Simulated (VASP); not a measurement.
Write the native input for VASP 6.6.1 that does the following.

```yaml
Task: relaxation of cell and atoms
Functional: PBE
Potentials_or_basis: VASP PAW PBE potentials, release 64 (Tm_3, B, F), 4f in core
Cutoff: 600 eV
k_mesh: 4 × 8 × 8
Occupations: gaussian, width 0.1 eV
Spin: no spin polarisation
Dipole_correction: no
Further_INCAR_settings: ALGO = Normal; EDIFF = 1e-07; IBRION = 2; EDIFFG = -0.01; NSW = 100; ISIF = 3
```

The structure of Tm3BF lies in POSCAR:

```
Tm3BF
1.0
    9.9047003821      0.0000000000      0.0000000000
    0.0000000000      3.5244934981      3.5236807470
    0.0000000000     -3.5244934981      3.5236807470
Tm B F
6 2 2
Direct
    0.4881413069      0.5503812354      0.0485758118
    0.0118586931      0.5503812354      0.0485758118
    0.5118586931      0.0485758118      0.5503812354
    0.9881413069      0.0485758118      0.5503812354
    0.7500000000      0.5430413287      0.5479974590
    0.2500000000      0.5479974590      0.5430413287
    0.5000000000      0.5505739235      0.5505739235
    0.0000000000      0.5505739235      0.5505739235
    0.2500000000      0.5482735332      0.0613222617
    0.7500000000      0.0613222617      0.5482735332
```

These files were run (other wordings do the same):

INCAR

```
PREC     = Accurate       # precision mode
ENCUT    = 600            # plane-wave cutoff, eV
EDIFF    = 1E-7           # SCF threshold, eV
ISMEAR   = 0              # smearing method
SIGMA    = 0.1            # smearing width, eV
LREAL    = False          # projectors in reciprocal space
LASPH    = True           # aspherical terms in the spheres
NELM     = 200            # most SCF steps
ALGO     = Normal         # electronic algorithm
ISIF     = 3              # what is computed and relaxed
LWAVE    = False          # write WAVECAR
LCHARG   = False          # write CHGCAR
GGA      = PE             # functional
IBRION   = 2              # ionic algorithm
NSW      = 100            # ionic steps
EDIFFG   = -0.01          # ionic threshold
GGA_COMPAT= False        
NELMIN   = 4            
LMAXMIX  = 6              # l up to which the mixer works
KPAR     = 4
```

KPOINTS

```
regular mesh
0
Gamma
  4 8 8
```

Potentials or basis: VASP PAW PBE potentials, release 64 (Tm_3, B, F), 4f in core.

The run is started by

```bash
$ cat potpaw_PBE.64/Tm_3/POTCAR potpaw_PBE.64/B/POTCAR potpaw_PBE.64/F/POTCAR > POTCAR
$ mpirun -np 4 vasp_std > vasp.out
```

Results of the run:

```json
{
  "Relaxed volume": "24.78 Å³/atom",
  "Relaxed cell": "a = 9.962 Å, b = 4.988 Å, c = 4.988 Å, α = 90.00°, β = 90.00°, γ = 90.00°",
  "Space group after relaxing (to 0.1 Å)": "P4_2/mmc (No. 131)",
  "Energy gained by relaxing": "0.7 meV/atom",
  "Ionic steps": "16",
  "Pressure after relaxing": "0.0 GPa",
  "Largest force after relaxing": "0.010 eV/Å",
  "Band gap on the k mesh": "zero (bands 37 and 38 overlap by 0.67 eV)"
}
```

Caveat: spin-orbit coupling is left out, which moves the levels of the heavy elements; the 4f electrons are frozen in the core, so they carry no moment and show no levels; the run has no spin polarisation.

It took 27 min on 4 MPI ranks on Intel(R) Xeon(R) 6975P-C (Granite Rapids), on a shared host, peak memory 0.84 GiB a rank.
